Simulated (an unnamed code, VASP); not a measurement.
## Two plane-wave programs on SnTe

The input INCAR:

```
PREC = Accurate ; ENCUT = 600
EDIFF = 1E-7 ; ISMEAR = -1
SIGMA = 0.08 ; LREAL = False
LASPH = True ; NELM = 80
ALGO = Normal ; ISIF = 3
LWAVE = False ; LCHARG = False
GGA = PE ; IBRION = 2
NSW = 60 ; EDIFFG = -0.005
```

The input KPOINTS:

```
Automatic mesh
0
Gamma
  12 12 12
```

The input POSCAR:

```
SnTe
1.0
    0.0000000000      2.8916353749      2.8916353749
    2.8916353749      0.0000000000      2.8916353749
    2.8916353749      2.8916353749      0.0000000000
Sn Te
1 1
Direct
    0.0000000000      0.0000000000      0.0000000000
    0.5000000000      0.5000000000      0.5000000000
```

Input for the unnamed code:

```yaml
crystal:
  lattice:
    - [0.0, 2.8916353749, 2.8916353749]
    - [2.8916353749, 0.0, 2.8916353749]
    - [2.8916353749, 2.8916353749, 0.0]
  atoms:
    - { symbol: Sn, position: [0.0, 0.0, 0.0] }
    - { symbol: Te, position: [0.5, 0.5, 0.5] }
kpoints:
  mp_grid: { grid: [12, 12, 12] }
scf:
  occupations: { method: fermi_dirac, width: 0.08 }
hamiltonian:
  xc: pbe
  pseudopotentials: { kind: paw }
output:
  forces: true
  stress: true
  write_density: true
  write_potential: true
  elf: true
  volumetric_format: npy
relax:
  f_tol: 0.005
  max_steps: 40
  cell: {}
```

Alike in both runs: task relaxation of cell and atoms; functional PBE; k mesh 12 × 12 × 12; occupations fermi-dirac, width 0.08 eV; no spin polarisation.

|  | VASP | unnamed code |
| --- | --- | --- |
| version | VASP 6.6.1 | unnamed code |
| potentials or method | VASP PAW PBE potentials, release 64 (Sn_d, Te) | PAW with the unnamed code's default frozen-core files, scalar-relativistic |
| plane-wave cutoff (eV) | 600 | 420 |
| valence electrons in the cell | 20 | 30 |

The unnamed code gave:

```
relaxed volume (Å³/atom)                                        : 32.90
relaxed length of the cell vector where the two differ most in proportion (Å) : 4.531
```

Problem. What did VASP give for the same quantities?

Solution. Relaxed volume (Å³/atom): 32.89; relaxed length of the cell vector where the two differ most in proportion (Å): 4.531.

VASP's potentials hold 20 valence electrons a cell and the unnamed code's 30, so a difference there can come from the potentials and not from the codes.

Spin-orbit coupling is off throughout. Noted on VASP's run: the volume moved by over 15 %.

How long it took:

- unnamed code: 23 s of wall time on 1 thread of an Intel Xeon Platinum 8488C (Sapphire Rapids), started by `dft run input.yaml --threads 1 --pin off --max-ram 3584MiB --backend cpu --events-out ev --progress --plain --runs-dir out`.

Each time is that of a single run on a shared host, so it is rough. The unnamed code's time covers its whole relaxation, of 8 steps. The unnamed code was a development build.
